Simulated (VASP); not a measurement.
Write the native input for VASP 6.6.1 that does the following.

```
Task                   : single point
Functional             : PBE
Potentials or basis    : VASP PAW PBE potentials, release 64 (Re, P)
Cutoff                 : 600 eV
k mesh                 : 12 × 12 × 12
Occupations            : gaussian, width 0.05 eV
Spin                   : no spin polarisation
Dipole correction      : no
Further INCAR settings : ALGO = Normal; EDIFF = 1e-06; NBANDS = 13
```

The structure of ReP lies in POSCAR:

```
ReP
1.0
    0.0000000000      2.4835147887      2.4835147887
    2.4835147887      0.0000000000      2.4835147887
    2.4835147887      2.4835147887      0.0000000000
Re P
1 1
Direct
    0.5000000000      0.5000000000      0.5000000000
    0.0000000000      0.0000000000      0.0000000000
```

These files were run (other wordings do the same):

INCAR

```
SYSTEM = ReP
PREC = Accurate
ENCUT = 600
EDIFF = 1E-6
ISMEAR = 0
SIGMA = 0.05
LREAL = .FALSE.
LASPH = .TRUE.
NELM = 120
ALGO = Normal
ISIF = 2
LWAVE = .FALSE.
LCHARG = .FALSE.
GGA = PE
NBANDS = 13
GGA_COMPAT = .FALSE.
```

KPOINTS

```
Automatic mesh
0
G
  12 12 12
  0 0 0
```

Potentials or basis: VASP PAW PBE potentials, release 64 (Re, P).

Run with:

```sh
$ cat potpaw_PBE.64/Re/POTCAR potpaw_PBE.64/P/POTCAR > POTCAR
$ mpirun -np 1 vasp_std > vasp.out
```

It gave:

```yaml
Pressure: -5.6 GPa
Band_gap_on_the_k_mesh: zero (bands 6 and 7 overlap by 0.79 eV)
```

Caveat: the cell stands under tension; spin-orbit coupling is left out, which moves the levels of the heavy elements.

Run time: 59 s on 1 thread of Intel Xeon 8259CL, on a shared host, peak memory 0.18 GiB.
